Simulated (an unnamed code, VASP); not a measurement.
Two plane-wave programs on Mg7Cl

The input INCAR:

```
SYSTEM = Mg7Cl
  PREC = Accurate
  ENCUT = 600
  EDIFF = 1E-6
  ISMEAR = 0
  SIGMA = 0.1
  LREAL = .FALSE.
  LASPH = .TRUE.
  NELM = 100
  ALGO = Normal
  ISIF = 3
  LWAVE = .FALSE.
  LCHARG = .FALSE.
  GGA = PE
  IBRION = 2
  NSW = 90
  EDIFFG = -0.04
```

The input KPOINTS:

```
Automatic mesh
0
G
  4 4 4
  0 0 0
```

POSCAR

```
Mg7Cl
1.0
    0.0000000000      4.1108645400      4.1108645400
    4.1108645400      0.0000000000      4.1108645400
    4.1108645400      4.1108645400      0.0000000000
Mg Cl
7 1
Direct
    0.5000000000      0.0000000000      0.0000000000
    0.0000000000      0.5000000000      0.5000000000
    0.0000000000      0.5000000000      0.0000000000
    0.5000000000      0.0000000000      0.5000000000
    0.0000000000      0.0000000000      0.5000000000
    0.5000000000      0.5000000000      0.0000000000
    0.5000000000      0.5000000000      0.5000000000
    0.0000000000      0.0000000000      0.0000000000
```

Input for the unnamed code:

```yaml
crystal:
  lattice:
    - [0.0, 4.11086454, 4.11086454]
    - [4.11086454, 0.0, 4.11086454]
    - [4.11086454, 4.11086454, 0.0]
  atoms:
    - { symbol: Mg, position: [0.5, 0.0, 0.0] }
    - { symbol: Mg, position: [0.0, 0.5, 0.5] }
    - { symbol: Mg, position: [0.0, 0.5, 0.0] }
    - { symbol: Mg, position: [0.5, 0.0, 0.5] }
    - { symbol: Mg, position: [0.0, 0.0, 0.5] }
    - { symbol: Mg, position: [0.5, 0.5, 0.0] }
    - { symbol: Mg, position: [0.5, 0.5, 0.5] }
    - { symbol: Cl, position: [0.0, 0.0, 0.0] }
basis:
  ecutwfc: 420
kpoints:
  mp_grid: { grid: [4, 4, 4] }
hamiltonian:
  xc: pbe
scf:
  occupations: { method: gaussian, width: 0.1 }
  lower_state_search: "off"
output:
  forces: true
  stress: true
  eigenvalues: true
relax:
  adjacent_minimum: "off"
  f_tol: 0.04
  max_steps: 70
  cell: { stress_tol: 0.4 }
```

Change from the starting cell: species swapped into the MgPt7 type (Fm-3m, No. 225).

Alike in both runs: task relaxation of cell and atoms; functional PBE; k mesh 4 × 4 × 4; occupations gaussian, width 0.1 eV; no spin polarisation.

|  | VASP | unnamed code |
| --- | --- | --- |
| version | VASP 6.6.1 | unnamed code |
| potentials or method | VASP PAW PBE potentials, release 64 (Mg, Cl), cutoff 600 eV | scalar-relativistic, plane waves, PAW |
| valence electrons in the cell | 21 | 77 |

VASP gave:

* gap on the k mesh at the Fermi level, each at its own relaxed structure (eV): none
* relaxed volume (Å³/atom): 23.26
* relaxed cell length with the largest relative difference (Å): 6.408

Estimate the unnamed code's values.

gap on the k mesh at the Fermi level, each at its own relaxed structure (eV): none; relaxed volume (Å³/atom): 23.07; relaxed cell length with the largest relative difference (Å): 6.391.

A gap of «none» marks a metal or a gap that the smearing closes. VASP's potentials hold 21 valence electrons a cell and the unnamed code's 77, so a difference there can come from the potentials and not from the codes.

Noted on VASP's run: the volume moved by over 15 %.

Cost of the runs:

- unnamed code: 16 s of wall time on 1 thread of an Arm Neoverse V1, started by `dft run input.yaml --threads 1 --pin off --max-ram 2048MiB --backend cpu --events-out ev --progress --plain --runs-dir out`.

Each time is that of a single run on a shared host, so it is rough. The unnamed code's time covers its whole relaxation, of 5 steps. The unnamed code was a development build.
